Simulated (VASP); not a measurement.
# BaTiO3 (P4mm) in VASP: single point with r2SCAN

Aim: the single point of BaTiO3 with r2SCAN.

Everything below comes from runs of VASP 6.6.1. Logs are shortened: lines on timing, memory, paths and dates and some standing lists are left out, and cuts for length are marked.

## 1. The cell of the first run

The structure is tetragonal, space group P4mm (No. 99). The conventional cell has a = 3.973 Å, b = 3.973 Å, c = 4.112 Å, α = 90.00°, β = 90.00°, γ = 90.00°. Within 3.7 Å of Ba (site symmetry 4mm) lie 12 O at 2.79 to 2.92 Å and 8 Ti at 3.44 to 3.53 Å. Ti (site symmetry 4mm) has 6 O at 1.82 to 2.29 Å within 2.4 Å. O (site symmetry 2mm) has 2 Ti at 1.99 Å within 2.6 Å. Within 2.4 Å of O (site symmetry 4mm) lie 2 Ti at 1.82 to 2.29 Å.

## 2. Single point, r2SCAN

Contents of POSCAR:

```
BaTiO3
1.0
    3.9729265901      0.0000000000      0.0000000000
    0.0000000000      3.9729265901      0.0000000000
    0.0000000000      0.0000000000      4.1119079975
Ba Ti O
1 1 3
Direct
    0.5000000000      0.5000000000      0.5849953677
    0.0000000000      0.0000000000      0.1030635156
    0.0000000000      0.5000000000      0.0629237946
    0.5000000000      0.0000000000      0.0629237946
    0.0000000000      0.0000000000      0.5460905174
```

Contents of INCAR.step1:

```
SYSTEM = BaTiO3
PREC = Accurate
ENCUT = 660
ISMEAR = 0
SIGMA = 0.02
LREAL = .False.
LASPH = .True.
NELM = 120
NBANDS = 28
GGA = PE
ALGO = Normal
EDIFF = 1E-5
LWAVE = .True.
LCHARG = .False.
GGA_COMPAT = .False.
```

Contents of INCAR.step2:

```
SYSTEM = BaTiO3
PREC = Accurate
ENCUT = 660
EDIFF = 1E-6
ISMEAR = 0
SIGMA = 0.02
LREAL = .False.
LASPH = .True.
NELM = 120
ALGO = Normal
ISIF = 2
LWAVE = .False.
LCHARG = .False.
METAGGA = R2SCAN
LMIXTAU = .True.
NBANDS = 28
ISTART = 1
GGA_COMPAT = .False.
```

Contents of KPOINTS:

```
Automatic mesh
0
Gamma
  6 6 6
  0 0 0
```

Potentials or basis: VASP PAW PBE potentials, release 64 (Ba_sv, Ti_sv, O).

Run with:

```console
> cat potpaw_PBE.64/Ba_sv/POTCAR potpaw_PBE.64/Ti_sv/POTCAR potpaw_PBE.64/O/POTCAR > POTCAR
> cp INCAR.step1 INCAR
> mpirun -np 1 vasp_std > vasp.out
> cp INCAR.step2 INCAR
> mpirun -np 1 vasp_std > vasp.out
```

OUTCAR:

```text
SYSTEM = BaTiO3
   PREC = Accurate
   ENCUT = 660
   EDIFF = 1E-6
   ISMEAR = 0
   LREAL = .False.
   LASPH = .True.
   NELM = 120
   ISIF = 2
   METAGGA = R2SCAN
   ISTART = 1

 ion  position               nearest neighbor table
   1  0.500  0.500  0.585-   3 2.79   4 2.79   4 2.79   3 2.79   5 2.81   5 2.81   5 2.81   5 2.81
                             3 2.92   4 2.92   3 2.92   4 2.92   2 3.44   2 3.44   2 3.44   2 3.44
   2  0.000  0.000  0.103-   5 1.82   4 1.99   3 1.99   3 1.99   4 1.99   5 2.29   1 3.44   1 3.44
                             1 3.44   1 3.44   1 3.53   1 3.53   1 3.53   1 3.53
   3  0.000  0.500  0.063-   2 1.99   2 1.99   1 2.79   1 2.79   1 2.92   1 2.92
   4  0.500  0.000  0.063-   2 1.99   2 1.99   1 2.79   1 2.79   1 2.92   1 2.92
   5  0.000  0.000  0.546-   2 1.82   2 2.29   1 2.81   1 2.81   1 2.81   1 2.81

  LATTYP: Found a simple tetragonal cell.
 ALAT       =     3.9729265901
 C/A-ratio  =     1.0349821232

  Lattice vectors:

 A1 = (   3.9729265901,   0.0000000000,   0.0000000000)
 A2 = (   0.0000000000,   3.9729265901,   0.0000000000)
 A3 = (   0.0000000000,   0.0000000000,   4.1119079975)

Analysis of symmetry for initial positions (statically):
=====================================================================
 Subroutine PRICEL returns:
 Original cell was already a primitive cell.

 Routine SETGRP: Setting up the symmetry group for a
 simple tetragonal supercell.

 Subroutine GETGRP returns: Found  8 space group operations
 (whereof  8 operations were pure point group operations)
 out of a pool of 16 trial point group operations.

The static configuration has the point symmetry C_4v.

Analysis of symmetry for dynamics (positions and initial velocities):
=====================================================================
 Subroutine PRICEL returns:
 Original cell was already a primitive cell.

 Routine SETGRP: Setting up the symmetry group for a
 simple tetragonal supercell.

 Subroutine GETGRP returns: Found  8 space group operations
 (whereof  8 operations were pure point group operations)
 out of a pool of 16 trial point group operations.

The dynamic configuration has the point symmetry C_4v.

 Subroutine INISYM returns: Found  8 space group operations
 (whereof  8 operations are pure point group operations),
 and found     1 'primitive' translations

----------------------------------------------------------------------------------------

                                     Primitive cell

  volume of cell :      64.9030

  direct lattice vectors                    reciprocal lattice vectors
     3.972926590  0.000000000  0.000000000     0.251703619  0.000000000  0.000000000
     0.000000000  3.972926590  0.000000000     0.000000000  0.251703619  0.000000000
     0.000000000  0.000000000  4.111907998     0.000000000  0.000000000  0.243196103

  length of vectors
     3.972926590  3.972926590  4.111907998     0.251703619  0.251703619  0.243196103

  position of ions in fractional coordinates (direct lattice)
     0.500000000  0.500000000  0.584995368
     0.000000000  0.000000000  0.103063516
     0.000000000  0.500000000  0.062923795
     0.500000000  0.000000000  0.062923795
     0.000000000  0.000000000  0.546090517

  ion indices of the primitive-cell ions
   primitive index   ion index
                 1           1
                 2           2
                 3           3
                 4           4
                 5           5

----------------------------------------------------------------------------------------

 KPOINTS: Automatic mesh

Automatic generation of k-mesh.
 Grid dimensions read from file:
 generate k-points for:    6    6    6

 Generating k-lattice:

  Cartesian coordinates                     Fractional coordinates (reciprocal lattice)
     0.041950603  0.000000000  0.000000000     0.166666667  0.000000000  0.000000000
     0.000000000  0.041950603  0.000000000     0.000000000  0.166666667  0.000000000
     0.000000000  0.000000000  0.040532684     0.000000000  0.000000000  0.166666667

  Length of vectors
     0.041950603  0.041950603  0.040532684

  Shift w.r.t. Gamma in fractional coordinates (k-lattice)
     0.000000000  0.000000000  0.000000000

 Subroutine IBZKPT returns following result:
 ===========================================

 Found     40 irreducible k-points:

 Following reciprocal coordinates:
            Coordinates               Weight
  0.000000  0.000000  0.000000      1.000000
  0.166667  0.000000  0.000000      4.000000
  0.333333  0.000000  0.000000      4.000000
  0.500000  0.000000  0.000000      2.000000
  0.166667  0.166667  0.000000      4.000000
  0.333333  0.166667  0.000000      8.000000
[... 16 lines left out ...]
  0.333333  0.000000  0.333333      8.000000
  0.500000  0.000000  0.333333      4.000000
 [... further k-points ...]
   k-points           NKPTS =     40   k-points in BZ     NKDIM =     40   number of bands    NBANDS=     28
   number of dos      NEDOS =    301   number of ions     NIONS =      5
   total plane-waves  NPLWV =  46656
   dimension x,y,z NGX =    36 NGY =   36 NGZ =   36
   dimension x,y,z NGXF=    72 NGYF=   72 NGZF=   72
   ions per type =               1   1   3
   NGX,Y,Z   is equivalent  to a cutoff of  15.06, 15.06, 14.55 a.u.
   NGXF,Y,Z  is equivalent  to a cutoff of  30.13, 30.13, 29.11 a.u.
 SYSTEM =  BaTiO3
   PREC   = accura    normal or accurate (medium, high low for compatibility)
   ISTART =      1    job   : 0-new  1-cont  2-samecut
   ICHARG =      0    charge: 1-file 2-atom 10-const
   ISPIN  =      1    spin polarized calculation?
   LNONCOLLINEAR =      F non collinear calculations
   LSORBIT =      F    spin-orbit coupling
   LASPH  =      T    aspherical Exc in radial PAW
   ENCUT  =  660.0 eV  48.51 Ry    6.96 a.u.   8.32  8.32  8.61*2*pi/ulx,y,z
   NELM   =    120;   NELMIN=  2; NELMDL=  0     # of ELM steps
   EDIFF  = 0.1E-05   stopping-criterion for ELM
   LREAL  =      F    real-space projection
   EDIFFG = 0.1E-04   stopping-criterion for IOM
   NSW    =      0    number of steps for IOM
   IBRION =     -1    ionic relax: 0-MD 1-quasi-New 2-CG
   NFREE  =      0    steps in history (QN), initial steepest desc. (CG)
   ISIF   =      2    stress and relaxation
   ISYM   =      2    0-nonsym 1-usesym 2-fastsym
   POTIM  = 0.5000    time-step for ionic-motion
   TEBEG  =    0.0;   TEEND  =   0.0 temperature during run
   PSTRESS=    0.0 pullay stress
   NELECT =      40.0000    total number of electrons
   NUPDOWN=      -1.0000    fix difference up-down
   EMIN   =  10.00;   EMAX   =-10.00  energy-range for DOS
   EFERMI =   0.00;   METHOD = LEGACY
   ISMEAR =     0;   SIGMA  =   0.02  broadening in eV -4-tet -1-fermi 0-gaus
   EFERMI_NEDOS =   21; number of points for ismear=-14 and -15
   IALGO  =     38    algorithm
   IMIX   =      4    mixing-type and parameters
     AMIX     =   0.40;   BMIX     =  1.00
     AMIX_MAG =   1.60;   BMIX_MAG =  1.00
  volume/ion in A,a.u.               =      12.98        87.60
  Fermi-wavevector in a.u.,A,eV,Ry     =   1.393178  2.632725 26.408167  1.940946
  Thomas-Fermi vector in A             =   2.516849
   LORBIT       =      0    0 simple, 1 ext, 2 COOP (PROOUT), +10 PAW based schemes
   METAGGA = R2SCAN    functional components
   LHFCALC =     F    Hartree Fock is set to
   AEXX    =    0.0000 exact exchange contribution
   IVDW    =     0    specifies the selected vdW correction
   LEPSILON=     F    determine dielectric tensor
   LRPA    =     F    only Hartree local field effects (RPA)
 non-spin polarized calculation
 Gauss-broadening in eV      SIGMA  =   0.02
  energy-cutoff  :      660.00
  volume of cell :       64.90
 maximum number of plane-waves:      2517
 NGX is ok and might be reduce to    36

 number of electron      40.0000000 magnetization

 Free energy of the ion-electron system (eV)
  ---------------------------------------------------
  ext. energy  EPLUGINS =         0.00000000
  ---------------------------------------------------
  free energy    TOTEN  =       -74.27485772 eV

  energy without entropy =      -74.27485772  energy(sigma->0) =      -74.27485772

 E-fermi :   3.7324     XC(G=0): -11.8301

 val. band max:        3.5939737499   @ k =   0.5000   0.5000   0.5000
 cond. band min:       5.8047177048   @ k =   0.0000   0.0000   0.0000
 fundamental gap:      2.2107439549
 Fermi energy:         3.7323693337

 k-point     1 :       0.0000    0.0000    0.0000
  band No.  band energies     occupation
      1     -55.2091      2.00000
      2     -30.4779      2.00000
      3     -30.3633      2.00000
      4     -30.3633      2.00000
      5     -22.1121      2.00000
      6     -14.3978      2.00000
[... 20 lines left out ...]
     27       9.2105      0.00000
     28      11.5367      0.00000

 k-point     2 :       0.1667    0.0000    0.0000
  band No.  band energies     occupation
      1     -55.2088      2.00000
      2     -30.4773      2.00000
      3     -30.3792      2.00000
      4     -30.3627      2.00000
      5     -22.0800      2.00000
      6     -14.4190      2.00000
[... 20 lines left out ...]
     27       9.7302      0.00000
     28      12.1904      0.00000

 k-point     3 :       0.3333    0.0000    0.0000
  band No.  band energies     occupation
      1     -55.2081      2.00000
      2     -30.4761      2.00000
      3     -30.4108      2.00000
      4     -30.3616      2.00000
      5     -22.0145      2.00000
      6     -14.5418      2.00000
[... 20 lines left out ...]
     27      10.9084      0.00000
     28      12.3168      0.00000

 k-point     4 :       0.5000    0.0000    0.0000
  band No.  band energies     occupation
      1     -55.2078      2.00000
      2     -30.4755      2.00000
      3     -30.4265      2.00000
      4     -30.3611      2.00000
      5     -21.9810      2.00000
      6     -14.6232      2.00000
[... 578 lines left out ...]
     27      11.2883      0.00000
     28      12.7901      0.00000

 k-point    23 :       0.3333    0.0000    0.3333
  band No.  band energies     occupation
      1     -55.2076      2.00000
      2     -30.5073      2.00000
      3     -30.4090      2.00000
      4     -30.3606      2.00000
      5     -21.9613      2.00000
      6     -14.2675      2.00000
[... 20 lines left out ...]
     27      12.3434      0.00000
     28      12.7134      0.00000

 k-point    24 :       0.5000    0.0000    0.3333
  band No.  band energies     occupation
      1     -55.2073      2.00000
      2     -30.5064      2.00000
      3     -30.4245      2.00000
      4     -30.3600      2.00000
      5     -21.9360      2.00000
      6     -14.2452      2.00000
[... 20 lines left out ...]
     27      12.1654      0.00000
     28      13.4981      0.00000

 [... further k-points ...]

------------------------ aborting loop because EDIFF is reached ----------------------------------------

  FORCE on cell =-STRESS in cart. coord.  units (eV):
  Direction    XX          YY          ZZ          XY          YZ          ZX
  --------------------------------------------------------------------------------------
  -------------------------------------------------------------------------------------
  Total        0.6607015      0.6607015      0.7381665      0.0000000      0.0000000      0.0000000
  in kB       16.3099047     16.3099047     18.2221848      0.0000000      0.0000000      0.0000000
  external PRESSURE =      16.9473314 kB  Pullay stress =       0.0000000 kB

 VOLUME and BASIS-vectors are now :
 -----------------------------------------------------------------------------
  energy-cutoff  :      660.00
  volume of cell :       64.90
      direct lattice vectors                 reciprocal lattice vectors
     3.972926590  0.000000000  0.000000000     0.251703619  0.000000000  0.000000000
     0.000000000  3.972926590  0.000000000     0.000000000  0.251703619  0.000000000
     0.000000000  0.000000000  4.111907998     0.000000000  0.000000000  0.243196103

 POSITION                                       TOTAL-FORCE (eV/Angst)
 -----------------------------------------------------------------------------------
      1.98646      1.98646      2.40545         0.000000     -0.000000     -0.029064
      0.00000      0.00000      0.42379         0.000000      0.000000     -0.161008
      0.00000      1.98646      0.25874        -0.000000      0.000000      0.019001
      1.98646      0.00000      0.25874         0.000000      0.000000      0.019001
      0.00000      0.00000      2.24547         0.000000      0.000000      0.152070
 -----------------------------------------------------------------------------------
    total drift:                                0.000000     -0.000000     -0.005093

  FREE ENERGIE OF THE ION-ELECTRON SYSTEM (eV)
  ---------------------------------------------------
  free  energy   TOTEN  =       -74.2748577153 eV

  energy  without entropy=      -74.2748577153  energy(sigma->0) =      -74.27485772
```

Run time: 6.3 min. Hardware: 1 thread of Intel Xeon (Emerald Rapids), shared host; peak memory 0.29 GiB.

What came out:

```yaml
Free_energy: -74.2749 eV
Pressure: 1.7 GPa
Largest_force: 0.161 eV/Å
Band_gap_on_the_k_mesh: 2.21 eV (least direct gap 2.71 eV)
```

Forces in eV/Å, atoms in the order of the input:
```
Ba   0.000  0.000 -0.029
Ti   0.000  0.000 -0.161
O    0.000  0.000  0.019
O    0.000  0.000  0.019
O    0.000  0.000  0.152
```

Levels at points of the mesh, in eV from the valence-band top:
| k point | band 18 | band 19 | band 20 | band 21 | band 22 | band 23 |
| --- | --- | --- | --- | --- | --- | --- |
| (0.00, 0.00, 0.00) | -0.73 | -0.50 | -0.50 | 2.21 | 2.69 | 2.69 |
| (0.50, 0.00, 0.00) | -1.72 | -1.41 | -1.22 | 2.79 | 3.90 | 3.98 |
| (0.50, 0.50, 0.00) | -1.13 | -1.13 | -0.07 | 4.01 | 4.01 | 4.39 |
| (0.00, 0.00, 0.50) | -2.03 | -0.76 | -0.76 | 2.35 | 3.90 | 3.90 |
| (0.50, 0.00, 0.50) | -1.10 | -1.04 | -0.42 | 3.92 | 3.93 | 4.25 |
| (0.50, 0.50, 0.50) | -0.34 | -0.34 | 0.00 | 4.50 | 4.50 | 4.58 |

Caveat: the PAW data sets were made with another functional, which shifts forces and pressure a little; spin-orbit coupling is left out, which moves the levels of the heavy elements. A k mesh can miss the band edges.
